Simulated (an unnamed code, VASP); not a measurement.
# BeTe: VASP beside the unnamed code

INCAR

```
SYSTEM = BeTe
  ALGO = Normal
  EDIFF = 1E-6
  ENCUT = 600
  GGA = PE
  GGA_COMPAT = .FALSE.
  ISIF = 2
  ISMEAR = -1
  LASPH = .TRUE.
  LCHARG = .FALSE.
  LREAL = .FALSE.
  LWAVE = .FALSE.
  NBANDS = 11
  NELM = 120
  PREC = Accurate
  SIGMA = 0.1411
```

Contents of KPOINTS:

```
k-points
0
G
  8 8 8
  0 0 0
```

Contents of POSCAR:

```
BeTe
1.0
    0.0000000000      2.9268570000      2.9268570000
    2.9268570000      0.0000000000      2.9268570000
    2.9268570000      2.9268570000      0.0000000000
Be Te
1 1
Direct
    0.0000000000      0.0000000000      0.0000000000
    0.2500000000      0.2500000000      0.2500000000
```

Input for the unnamed code:

```yaml
crystal:
  lattice:
    - [0.0, 2.926857, 2.926857]
    - [2.926857, 0.0, 2.926857]
    - [2.926857, 2.926857, 0.0]
  atoms:
    - { symbol: Be, position: [0.0, 0.0, 0.0] }
    - { symbol: Te, position: [0.25, 0.25, 0.25] }
  symmetry: { tolerance: 0.0003 }
kpoints:
  mp_grid: { grid: [8, 8, 8], shift: [0, 0, 0] }
  band_path:
    path:
      - [0.0, 0.0, 0.0]
      - [-0.5, -0.5, 0.0]
      - [-0.375, -0.375, 0.25]
      - [-0.375, 0.0, 0.375]
      - [0.0, 0.0, 0.0]
      - [0.0, 0.0, 0.5]
      - [-0.5, -0.25, 0.25]
      - [-0.5, -0.5, 0.0]
    npoints: 8
magnetization:
  spin_polarized: false
scf:
  occupations: { method: fermi_dirac, width: 0.1411 }
  lower_state_search: "off"
  max_iter: 200
hamiltonian:
  pseudopotentials: { kind: paw }
  xc: pbe
basis:
  ecutwfc: 420
  fft_grid_basis: typed
output:
  forces: true
  stress: true
  eigenvalues: true
  bader: true
  populations: true
  elf: true
  write_potential: true
  volumetric_format: npy
  dos:
    e_range: [-12, 8]
    de: 0.05
    projected: { site_lists: { Be: [Be], Te: [Te] } }
checkpoint:
  read: saved_state
```

Alike in both runs: task single point; functional PBE; k mesh 8 × 8 × 8; occupations fermi-dirac, width 0.1411 eV; no spin polarisation.

```csv
,VASP,unnamed code
version,VASP 6.6.1,unnamed code
potentials or method,"VASP PAW PBE potentials, release 64 (Be, Te), cutoff 600 eV",PAW plane waves
valence electrons in the cell,8,18
```

```tsv
	VASP	unnamed code	unnamed code less VASP
pressure (GPa)	-4.5	-4.6	-0.09
```

VASP's potentials hold 8 valence electrons a cell and the unnamed code's 18, so a difference there can come from the potentials and not from the codes.

Neither program's run includes spin-orbit coupling.
